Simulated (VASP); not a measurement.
Wanted: the native input for a VASP 6.6.1 run.

```
Task                   : single point
Functional             : LDA
Potentials or basis    : VASP PAW LDA potentials, release 64 (B_h, N_h)
Cutoff                 : 1330 eV
k mesh                 : 10 × 10 × 10
Occupations            : gaussian, width 0.1 eV
Spin                   : no spin polarisation
Dipole correction      : no
Further INCAR settings : ALGO = Normal; EDIFF = 1e-06; NBANDS = 11
```

The structure of BN lies in POSCAR:

```
BN
1.0
    0.0000000000      1.7900533639      1.7900533639
    1.7900533639      0.0000000000      1.7900533639
    1.7900533639      1.7900533639      0.0000000000
B N
1 1
Direct
    0.0000000000      0.0000000000      0.0000000000
    0.2500000000      0.2500000000      0.2500000000
```

The input as run:

INCAR

```
PREC = Accurate
ENCUT = 1330
EDIFF = 1E-6
ISMEAR = 0
SIGMA = 0.1
LREAL = False
LASPH = True
NELM = 120
ALGO = Normal
ISIF = 2
LWAVE = False
LCHARG = False
GGA = CA
NBANDS = 11
GGA_COMPAT = False
```

KPOINTS

```
regular mesh
0
Gamma
  10 10 10
```

Potentials or basis: VASP PAW LDA potentials, release 64 (B_h, N_h).

Command:

```bash
$ cat potpaw_LDA.64/B_h/POTCAR potpaw_LDA.64/N_h/POTCAR > POTCAR
$ mpirun -np 1 vasp_std > vasp.out
```

Results of the run:

| Quantity | Value |
| --- | --- |
| Pressure | 0.9 GPa |
| Band gap on the k mesh | 4.38 eV (least direct gap 8.82 eV) |

It took 21 s on 1 thread of AMD EPYC 7R43 64-Core Processor (Zen 3), on a shared host, peak memory 0.12 GiB.
